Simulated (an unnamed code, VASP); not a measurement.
## Two plane-wave programs on Ca8CO

```
Ca C O
1.0
     7.81324    0.00000    0.00000
    -3.90662    6.76646    0.00000
     0.00000    0.00000   21.14775
Ca C O
8 1 1
Direct
  0.33333 0.16667 0.18915
  0.33333 0.66667 0.18915
  0.83333 0.16667 0.18915
  0.83333 0.66667 0.18915
  0.16667 0.33333 0.33090
  0.16667 0.83333 0.33090
  0.66667 0.33333 0.33090
  0.66667 0.83333 0.33090
  0.33333 0.16667 0.50255
  0.33333 0.16667 0.55693
```

Alike in both runs: task single point; functional PBE; k mesh 6 × 6 × 1; occupations gaussian, width 0.1 eV; no spin polarisation.

```csv
,VASP,unnamed code
version,VASP 6.6.1,unnamed code
potentials or method,"VASP PAW PBE potentials, release 64 (Ca_sv, C, O)","scalar-relativistic, plane waves, PAW"
plane-wave cutoff (eV),520,420
valence electrons in the cell,90,90
```

```csv
,VASP,unnamed code,unnamed code less VASP
gap on the k mesh at the Fermi level (eV),none,none,-
rms of the force components (eV/Å),0.040,0.257,+0.2168
```

Atom by atom the forces differ by 0.221 eV/Å (rms over components). A gap of «none» marks a metal or a gap that the smearing closes. One of these differences is far larger than is usual between the two programs; its cause wasn't traced. The unnamed code's warnings: vacuum density over bound.

Noted on VASP's run: the standard files for N, O and F lose accuracy on very short bonds.

Time and hardware:

|  | VASP | unnamed code |
| --- | --- | --- |
| wall time | not given | 7.3 s |
| run on | 1 core | 4 threads |
| processor | Intel Xeon 6975P-C (Granite Rapids) | AMD EPYC 9B14 (Zen 4) |
| launch command | `mpirun -np 1 vasp_std > vasp.out` | `dft run input.yaml --threads 4 --pin off --max-ram 12288MiB --backend cpu --events-out ev --progress --plain --runs-dir out` |

Each time is that of a single run on a host shared with other jobs, which can slow it. A time includes anything else that the run computed. The unnamed code was a development build.
